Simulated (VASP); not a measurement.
**TiO2: single point with r2SCAN**

TiO2:

```
CELL_PARAMETERS angstrom
3.36712 0.00000 0.00000
0.00000 3.36712 0.00000
0.00000 0.00000 5.20532
ATOMIC_POSITIONS crystal
Ti 0.50000 0.50000 0.50000
Ti 0.00000 0.00000 0.00000
O 0.00000 0.50000 0.66265
O 0.50000 0.00000 0.83735
O 0.50000 0.00000 0.33735
O 0.00000 0.50000 0.16265
```

- Program: VASP 6.6.1
- Task: single point
- Functional: r2SCAN
- Potentials or basis: VASP PAW PBE potentials, release 64 (Ti_sv, O)
- Cutoff: 520 eV
- k mesh: 8 × 8 × 6
- Occupations: gaussian, width 0.02 eV
- Spin: no spin polarisation
- Dipole correction: no
- Further INCAR settings: ALGO = Normal; EDIFF = 1e-07; NBANDS = 33

```json
{
  "Pressure": "1.5 GPa",
  "Largest force": "0.097 eV/Å",
  "Band gap on the k mesh": "2.95 eV (least direct gap 2.98 eV)"
}
```

Forces in eV/Å, atoms in the order of the input:
```
Ti   0.000  0.000  0.000
Ti   0.000  0.000  0.000
O    0.000  0.000  0.097
O    0.000  0.000 -0.097
O    0.000  0.000 -0.097
O    0.000  0.000  0.097
```

Stress tensor (GPa, compression positive):
```
1.89 0.00 0.00
0.00 1.89 0.00
0.00 0.00 0.75
```

Levels at points of the mesh, in eV from the valence-band top:
```csv
k point,band 22,band 23,band 24,band 25,band 26,band 27
"(0.00, 0.00, 0.00)",-0.44,-0.03,-0.03,2.95,3.39,3.81
"(0.50, 0.00, 0.00)",-1.39,-0.34,-0.34,3.29,3.29,4.23
"(0.50, 0.50, 0.00)",-1.12,-0.62,-0.62,3.20,3.20,3.86
"(0.00, 0.00, 0.50)",-1.60,0.00,0.00,3.17,3.17,4.33
"(0.50, 0.00, 0.50)",-1.88,-0.68,-0.68,3.18,3.18,3.90
"(0.50, 0.50, 0.50)",-2.10,-0.34,-0.34,3.54,3.54,4.13
```

It took 18 min on 1 thread of AMD EPYC 7R43 64-Core Processor (Zen 3) (shared host), peak memory 0.2 GiB.

Caveat: the PAW data sets were made with another functional, which shifts forces and pressure a little. A k mesh can miss the band edges.
